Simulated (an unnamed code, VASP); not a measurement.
Hf3Si2F in VASP and in the unnamed code

```
CELL_PARAMETERS angstrom
4.47044 0.00000 0.00000
-2.23522 3.87151 0.00000
0.00000 0.00000 6.00093
ATOMIC_POSITIONS crystal
Hf 0.50000 0.00000 0.50000
Hf 0.00000 0.50000 0.50000
Hf 0.50000 0.50000 0.50000
Si 0.00000 0.00000 0.33118
Si 0.00000 0.00000 0.66882
F 0.00000 0.00000 0.00000
```

Alike in both runs: task relaxation of cell and atoms; functional PBE; k mesh 6 × 6 × 4; occupations gaussian, width 0.1 eV; no spin polarisation.

|  | VASP | unnamed code |
| --- | --- | --- |
| version | VASP 6.6.1 | unnamed code |
| potentials or method | VASP PAW PBE potentials, release 64 (Hf_pv, Si, F), cutoff 600 eV | scalar-relativistic, plane waves, PAW |
| valence electrons in the cell | 45 | 93 |

VASP gave:

| Item | Value |
| --- | --- |
| gap on the k mesh at the Fermi level, each at its own relaxed structure (eV) | none |
| relaxed volume (Å³/atom) | 26.20 |
| relaxed cell length with the largest relative difference (Å) | 5.408 |

Estimate the unnamed code's values.

gap on the k mesh at the Fermi level, each at its own relaxed structure (eV): none; relaxed volume (Å³/atom): 26.49; relaxed cell length with the largest relative difference (Å): 5.437.

A gap of «none» marks a metal or a gap that the smearing closes. VASP's potentials hold 45 valence electrons a cell and the unnamed code's 93, so a difference there can come from the potentials and not from the codes.

Spin-orbit coupling is off throughout. Noted on VASP's run: the volume moved by over 15 %.

Time and hardware:

|  | VASP | unnamed code |
| --- | --- | --- |
| wall time | not given | 62 s |
| run on | 1 core | 1 thread |
| processor | Intel Xeon Platinum 8259CL (Skylake/Cascade Lake) | Intel Xeon 6975P-C (Granite Rapids) |
| launch command | `mpirun -np 1 vasp_std > vasp.out` | `dft run input.yaml --threads 1 --pin off --max-ram 2560MiB --backend cpu --events-out ev --progress --plain --runs-dir out` |

Each run was timed once on a host shared with other jobs, which can slow it. The unnamed code's time covers its whole relaxation, of 11 steps. The unnamed code was a development build. These times show the scale of the cost.
